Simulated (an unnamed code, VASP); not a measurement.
# Two plane-wave programs on Ni3H2

```xyz
5
Lattice="2.5848 0.0000 0.0000 -1.2924 2.2385 0.0000 0.0000 0.0000 6.3423" Properties=species:S:1:pos:R:3 pbc="T T T"
Ni    0.0000    0.0000    0.0000
Ni    0.0000    1.4923    4.1831
Ni    1.2924    0.7462    2.1592
H     0.0000    1.4923    1.1314
H     1.2924    0.7462    5.2109
```

Alike in both runs: functional PBE; k mesh 18 × 18 × 6; occupations gaussian, width 0.1 eV; no spin polarisation.

The unnamed code relaxed the structure, and its values are those at the end. VASP's run is a single point on that final structure, the one shown.

|  | VASP | unnamed code |
| --- | --- | --- |
| version | VASP 6.6.1 | unnamed code |
| potentials or method | VASP PAW PBE potentials, release 64 (Ni, H) | scalar-relativistic, plane waves, PAW |
| plane-wave cutoff (eV) | 520 | 420 |
| valence electrons in the cell | 32 | 56 |

```tsv
	VASP	unnamed code	unnamed code less VASP
gap on the k mesh at the Fermi level (eV)	none	none	-
pressure (GPa)	0.0	0.0	+0.01
rms of the force components (eV/Å)	0.005	0.001	-0.0038
```

A gap of «none» marks a metal or a gap that the smearing closes. The functional is the same, so the differences come from potentials, cutoffs and numerics. VASP's potentials hold 32 valence electrons a cell and the unnamed code's 56, so a difference there can come from the potentials and not from the codes.

How long it took:

- unnamed code: 126 s of wall time on 1 thread of an Intel Xeon Platinum 8259CL (Skylake/Cascade Lake), started by `dft run input.yaml --threads 1 --pin off --max-ram 2560MiB --backend cpu --events-out ev --progress --plain --runs-dir out`.

Each run was timed once on a host shared with other jobs, which can slow it. The unnamed code's time covers its whole relaxation, of 6 steps. The unnamed code was a development build. These times show the scale of the cost.
